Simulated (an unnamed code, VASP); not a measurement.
## One calculation of FeO, two programs

```xyz
2
Lattice="0.0000 2.2416 2.1554 2.2416 0.0000 2.1554 2.2416 2.2416 0.0000" Properties=species:S:1:pos:R:3 pbc="T T T"
Fe    0.0000    0.0000    0.0000
O     2.2416    2.2416    2.1554
```

Change from the starting cell: strain +0.040 along x and y, +0.000 along z, atoms carried along.

Alike in both runs: task single point; functional PBE; k mesh 20 × 20 × 20; occupations gaussian, width 0.15 eV; collinear spin.

```csv
,VASP,unnamed code
version,VASP 6.6.1,unnamed code
potentials or method,"VASP PAW PBE potentials, release 64 (Fe, O)","scalar-relativistic, plane waves, PAW"
plane-wave cutoff (eV),600,420
valence electrons in the cell,14,22
```

```csv
,VASP,unnamed code,unnamed code less VASP
gap on the k mesh at the Fermi level (eV),none,none,-
pressure (GPa),-12.1,-11.9,+0.30
"traceless stress, the component that is largest in VASP (GPa)",1.21,1.13,-0.087
net moment per atom (μB),2.00,2.00,+0.001
size of the moment on the site where the two differ most (μB),3.63,3.45,-0.177
```

Site moments also hang on the region over which each program counts them. A gap of «none» marks a metal or a gap that the smearing closes. VASP's potentials hold 14 valence electrons a cell and the unnamed code's 22, so a difference there can come from the potentials and not from the codes.

Cost of the runs:

- unnamed code: 45 s of wall time on 1 thread of an Arm Neoverse V1, started by `dft run input.yaml --threads 1 --pin off --max-ram 2560MiB --backend cpu --events-out ev --progress --plain --runs-dir out`.

Each run was timed once on a shared host, so it is rough. A time includes anything else that the run computed. The unnamed code was a development build.
